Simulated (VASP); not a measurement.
# Si2Ge (P-3m1) in VASP: settings compared

The runs below take Si2Ge through single point, with PBE, r2SCAN.

Program: VASP 6.6.1. These are calculated values, not measurements. Logs are shortened: lines on timing, memory, paths and dates and some standing lists are left out, and cuts for length are marked.

**1. The cell of the first run**

The structure is trigonal, space group P-3m1 (No. 164). The conventional cell has a = 3.897 Å, b = 3.897 Å, c = 9.542 Å, α = 90.00°, β = 90.00°, γ = 120.00°. Si (site symmetry 3m) has 1 Si at 2.35 Å and 3 Ge at 2.39 Å within 3.1 Å. Si (site symmetry 3m) has 3 Si at 2.37 Å and 1 Ge at 2.41 Å within 3.1 Å. Within 3.2 Å of Ge (site symmetry 3m) lie 4 Si at 2.39 to 2.41 Å.

**2. Single point, PBE**

Input file INCAR:

```
  PREC = Accurate
  ENCUT = 520
  EDIFF = 1E-7
  ISMEAR = -1
  SIGMA = 0.02
  LREAL = False
  LASPH = True
  NELM = 80
  ALGO = Normal
  ISIF = 2
  LWAVE = False
  LCHARG = False
  GGA = PE
  NBANDS = 31
```

Input file KPOINTS:

```
Automatic mesh
0
Gamma
  12 12 4
```

Input file POSCAR:

```
Si2Ge
1.0
    3.8969242098      0.0000000000      0.0000000000
   -1.9484621049      3.3748353623      0.0000000000
    0.0000000000      0.0000000000      9.5421087612
Si Ge
4 2
Direct
    0.0000000000      0.0000000000      0.8770714465
    0.6666666667      0.3333333333      0.5398022008
    0.3333333333      0.6666666667      0.4601977992
    0.0000000000      0.0000000000      0.1229285535
    0.3333333333      0.6666666667      0.2080164506
    0.6666666667      0.3333333333      0.7919835494
```

Potentials or basis: VASP PAW PBE potentials, release 64 (Si, Ge_d).

Command:

```sh
> cat potpaw_PBE.64/Si/POTCAR potpaw_PBE.64/Ge_d/POTCAR > POTCAR
> mpirun -np 1 vasp_std > vasp.out
```

OUTCAR:

```text
PREC = Accurate
   ENCUT = 520
   EDIFF = 1E-7
   ISMEAR = -1
   LREAL = False
   LASPH = True
   NELM = 80
   ISIF = 2
   GGA = PE

 ion  position               nearest neighbor table
   1  0.000  0.000  0.877-   4 2.35   6 2.39   6 2.39   6 2.39
   2  0.667  0.333  0.540-   3 2.37   3 2.37   3 2.37   6 2.41
   3  0.333  0.667  0.460-   2 2.37   2 2.37   2 2.37   5 2.41
   4  0.000  0.000  0.123-   1 2.35   5 2.39   5 2.39   5 2.39
   5  0.333  0.667  0.208-   4 2.39   4 2.39   4 2.39   3 2.41
   6  0.667  0.333  0.792-   1 2.39   1 2.39   1 2.39   2 2.41

  LATTYP: Found a hexagonal cell.
 ALAT       =     3.8969242098
 C/A-ratio  =     2.4486256975

  Lattice vectors:

 A1 = (   3.8969242098,   0.0000000000,   0.0000000000)
 A2 = (  -1.9484621049,   3.3748353623,   0.0000000000)
 A3 = (   0.0000000000,   0.0000000000,   9.5421087612)

Analysis of symmetry for initial positions (statically):
=====================================================================
 Subroutine PRICEL returns:
 Original cell was already a primitive cell.

 Routine SETGRP: Setting up the symmetry group for a
 hexagonal supercell.

 Subroutine GETGRP returns: Found 12 space group operations
 (whereof 12 operations were pure point group operations)
 out of a pool of 24 trial point group operations.

The static configuration has the point symmetry D_3d.

Analysis of symmetry for dynamics (positions and initial velocities):
=====================================================================
 Subroutine PRICEL returns:
 Original cell was already a primitive cell.

 Routine SETGRP: Setting up the symmetry group for a
 hexagonal supercell.

 Subroutine GETGRP returns: Found 12 space group operations
 (whereof 12 operations were pure point group operations)
 out of a pool of 24 trial point group operations.

The dynamic configuration has the point symmetry D_3d.

 Subroutine INISYM returns: Found 12 space group operations
 (whereof 12 operations are pure point group operations),
 and found     1 'primitive' translations

----------------------------------------------------------------------------------------

                                     Primitive cell

  volume of cell :     125.4928

  direct lattice vectors                    reciprocal lattice vectors
     3.896924210  0.000000000  0.000000000     0.256612638  0.148155375  0.000000000
    -1.948462105  3.374835362  0.000000000     0.000000000  0.296310751  0.000000000
     0.000000000  0.000000000  9.542108761     0.000000000  0.000000000  0.104798638

  length of vectors
     3.896924210  3.896924210  9.542108761     0.296310751  0.296310751  0.104798638

  position of ions in fractional coordinates (direct lattice)
     0.000000000  0.000000000  0.877071446
     0.666666667  0.333333333  0.539802201
     0.333333333  0.666666667  0.460197799
     0.000000000  0.000000000  0.122928554
     0.333333333  0.666666667  0.208016451
     0.666666667  0.333333333  0.791983549

  ion indices of the primitive-cell ions
   primitive index   ion index
                 1           1
                 2           2
                 3           3
                 4           4
                 5           5
                 6           6

----------------------------------------------------------------------------------------

 KPOINTS: Automatic mesh

Automatic generation of k-mesh.
 Grid dimensions read from file:
 generate k-points for:   12   12    4

 Generating k-lattice:

  Cartesian coordinates                     Fractional coordinates (reciprocal lattice)
     0.021384386  0.012346281  0.000000000     0.083333333  0.000000000  0.000000000
     0.000000000  0.024692563  0.000000000     0.000000000  0.083333333  0.000000000
     0.000000000  0.000000000  0.026199659     0.000000000  0.000000000  0.250000000

  Length of vectors
     0.024692563  0.024692563  0.026199659

  Shift w.r.t. Gamma in fractional coordinates (k-lattice)
     0.000000000  0.000000000  0.000000000

 Subroutine IBZKPT returns following result:
 ===========================================

 Found     69 irreducible k-points:

 Following reciprocal coordinates:
            Coordinates               Weight
  0.000000  0.000000  0.000000      1.000000
  0.083333 -0.000000  0.000000      6.000000
  0.166667 -0.000000  0.000000      6.000000
  0.250000 -0.000000  0.000000      6.000000
  0.333333  0.000000  0.000000      6.000000
  0.416667 -0.000000  0.000000      6.000000
[... 16 lines left out ...]
  0.166667 -0.000000  0.250000      6.000000
  0.000000  0.166667  0.250000      6.000000
 [... further k-points ...]
   k-points           NKPTS =     69   k-points in BZ     NKDIM =     69   number of bands    NBANDS=     31
   number of dos      NEDOS =    301   number of ions     NIONS =      6
   total plane-waves  NPLWV =  64800
   dimension x,y,z NGX =    30 NGY =   30 NGZ =   72
   dimension x,y,z NGXF=    60 NGYF=   60 NGZF=  144
   ions per type =               4   2
   NGX,Y,Z   is equivalent  to a cutoff of  12.80, 12.80, 12.54 a.u.
   NGXF,Y,Z  is equivalent  to a cutoff of  25.60, 25.60, 25.09 a.u.
 SYSTEM =  unknown system
   PREC   = accura    normal or accurate (medium, high low for compatibility)
   ISTART =      0    job   : 0-new  1-cont  2-samecut
   ICHARG =      2    charge: 1-file 2-atom 10-const
   ISPIN  =      1    spin polarized calculation?
   LNONCOLLINEAR =      F non collinear calculations
   LSORBIT =      F    spin-orbit coupling
   LASPH  =      T    aspherical Exc in radial PAW
   ENCUT  =  520.0 eV  38.22 Ry    6.18 a.u.   7.25  7.25 17.74*2*pi/ulx,y,z
   NELM   =     80;   NELMIN=  2; NELMDL= -5     # of ELM steps
   EDIFF  = 0.1E-06   stopping-criterion for ELM
   LREAL  =      F    real-space projection
   EDIFFG = 0.1E-05   stopping-criterion for IOM
   NSW    =      0    number of steps for IOM
   IBRION =     -1    ionic relax: 0-MD 1-quasi-New 2-CG
   NFREE  =      0    steps in history (QN), initial steepest desc. (CG)
   ISIF   =      2    stress and relaxation
   ISYM   =      2    0-nonsym 1-usesym 2-fastsym
   POTIM  = 0.5000    time-step for ionic-motion
   TEBEG  =    0.0;   TEEND  =   0.0 temperature during run
   PSTRESS=    0.0 pullay stress
   NELECT =      44.0000    total number of electrons
   NUPDOWN=      -1.0000    fix difference up-down
   EMIN   =  10.00;   EMAX   =-10.00  energy-range for DOS
   EFERMI =   0.00;   METHOD = LEGACY
   ISMEAR =    -1;   SIGMA  =   0.02  broadening in eV -4-tet -1-fermi 0-gaus
   EFERMI_NEDOS =   21; number of points for ismear=-14 and -15
   IALGO  =     38    algorithm
   IMIX   =      4    mixing-type and parameters
     AMIX     =   0.40;   BMIX     =  1.00
     AMIX_MAG =   1.60;   BMIX_MAG =  1.00
  volume/ion in A,a.u.               =      20.92       141.14
  Fermi-wavevector in a.u.,A,eV,Ry     =   1.154391  2.181482 18.131362  1.332617
  Thomas-Fermi vector in A             =   2.291027
   LORBIT       =      0    0 simple, 1 ext, 2 COOP (PROOUT), +10 PAW based schemes
   GGA     = PE    functional components
   LHFCALC =     F    Hartree Fock is set to
   AEXX    =    0.0000 exact exchange contribution
   IVDW    =     0    specifies the selected vdW correction
   LEPSILON=     F    determine dielectric tensor
   LRPA    =     F    only Hartree local field effects (RPA)
 non-spin polarized calculation
  energy-cutoff  :      520.00
  volume of cell :      125.49
 maximum number of plane-waves:      3432
 NGX is ok and might be reduce to    30
   NGX = 15   NGY = 15   NGZ = 35

 number of electron      43.9999988 magnetization

 Free energy of the ion-electron system (eV)
  ---------------------------------------------------
  ext. energy  EPLUGINS =         0.00000000
  ---------------------------------------------------
  free energy    TOTEN  =       -30.60775684 eV

  energy without entropy =      -30.60775683  energy(sigma->0) =      -30.60775683

 E-fermi :   5.8060     XC(G=0):  -9.5958

 val. band max:        5.5306911250   @ k =   0.0000   0.0000   0.0000
 cond. band min:       6.1013173605   @ k =   0.0000   0.4167   0.2500
 fundamental gap:      0.5706262355
 Fermi energy:         5.8060402561

 k-point     1 :       0.0000    0.0000    0.0000
  band No.  band energies     occupation
      1     -18.7392      2.00000
      2     -18.7387      2.00000
      3     -18.7355      2.00000
      4     -18.7355      2.00000
      5     -18.7353      2.00000
      6     -18.7353      2.00000
[... 23 lines left out ...]
     30       8.9322      0.00000
     31       9.3034      0.00000

 k-point     2 :       0.0833   -0.0000    0.0000
  band No.  band energies     occupation
      1     -18.7389      2.00000
      2     -18.7384      2.00000
      3     -18.7356      2.00000
      4     -18.7353      2.00000
      5     -18.7351      2.00000
      6     -18.7348      2.00000
[... 23 lines left out ...]
     30       9.0667      0.00000
     31       9.3402      0.00000

 k-point     3 :       0.1667   -0.0000    0.0000
  band No.  band energies     occupation
      1     -18.7386      2.00000
      2     -18.7383      2.00000
      3     -18.7354      2.00000
      4     -18.7350      2.00000
      5     -18.7339      2.00000
      6     -18.7336      2.00000
[... 23 lines left out ...]
     30       9.6977      0.00000
     31      10.0773      0.00000

 k-point     4 :       0.2500   -0.0000    0.0000
  band No.  band energies     occupation
      1     -18.7390      2.00000
      2     -18.7387      2.00000
      3     -18.7344      2.00000
      4     -18.7340      2.00000
      5     -18.7323      2.00000
      6     -18.7321      2.00000
[... 635 lines left out ...]
     30       9.1236      0.00000
     31       9.4366      0.00000

 k-point    23 :       0.1667   -0.0000    0.2500
  band No.  band energies     occupation
      1     -18.7385      2.00000
      2     -18.7383      2.00000
      3     -18.7354      2.00000
      4     -18.7350      2.00000
      5     -18.7339      2.00000
      6     -18.7336      2.00000
[... 23 lines left out ...]
     30       9.6924      0.00000
     31       9.8256      0.00000

 k-point    24 :       0.0000    0.1667    0.2500
  band No.  band energies     occupation
      1     -18.7385      2.00000
      2     -18.7383      2.00000
      3     -18.7355      2.00000
      4     -18.7350      2.00000
      5     -18.7339      2.00000
      6     -18.7336      2.00000
[... 23 lines left out ...]
     30       9.8052      0.00000
     31      10.2048      0.00000

 [... further k-points ...]

------------------------ aborting loop because EDIFF is reached ----------------------------------------

  FORCE on cell =-STRESS in cart. coord.  units (eV):
  Direction    XX          YY          ZZ          XY          YZ          ZX
  --------------------------------------------------------------------------------------
  -------------------------------------------------------------------------------------
  Total        1.4827015      1.4827015      1.4791500     -0.0000000      0.0000000      0.0000000
  in kB       18.9297723     18.9297723     18.8844299     -0.0000000      0.0000000      0.0000000
  external PRESSURE =      18.9146582 kB  Pullay stress =       0.0000000 kB

 VOLUME and BASIS-vectors are now :
 -----------------------------------------------------------------------------
  energy-cutoff  :      520.00
  volume of cell :      125.49
      direct lattice vectors                 reciprocal lattice vectors
     3.896924210  0.000000000  0.000000000     0.256612638  0.148155375  0.000000000
    -1.948462105  3.374835362  0.000000000     0.000000000  0.296310751  0.000000000
     0.000000000  0.000000000  9.542108761     0.000000000  0.000000000  0.104798638

 POSITION                                       TOTAL-FORCE (eV/Angst)
 -----------------------------------------------------------------------------------
      0.00000      0.00000      8.36911        -0.000000      0.000000      0.068345
      1.94846      1.12495      5.15085        -0.000000      0.000000     -0.064570
     -0.00000      2.24989      4.39126        -0.000000     -0.000000      0.064570
      0.00000      0.00000      1.17300         0.000000      0.000000     -0.068345
     -0.00000      2.24989      1.98492         0.000000      0.000000      0.007045
      1.94846      1.12495      7.55719        -0.000000     -0.000000     -0.007045
 -----------------------------------------------------------------------------------
    total drift:                               -0.000000      0.000000      0.000000

  FREE ENERGIE OF THE ION-ELECTRON SYSTEM (eV)
  ---------------------------------------------------
  free  energy   TOTEN  =       -30.6077568372 eV

  energy  without entropy=      -30.6077568321  energy(sigma->0) =      -30.60775683
```

Run time: 2.3 min. Hardware: 1 thread of AMD EPYC 9R45 (Zen 5), shared host; peak memory 0.35 GiB.

What came out:

```
Free energy            : -30.6078 eV
Pressure               : 1.9 GPa
Largest force          : 0.068 eV/Å
Band gap on the k mesh : 0.57 eV, indirect (least direct gap 1.20 eV)
```

Forces on the atoms (eV/Å):
```
Si   0.000  0.000  0.068
Si   0.000  0.000 -0.065
Si   0.000  0.000  0.065
Si   0.000  0.000 -0.068
Ge   0.000  0.000  0.007
Ge   0.000  0.000 -0.007
```

A k mesh can miss the band edges.

[end of part 1 of 2]
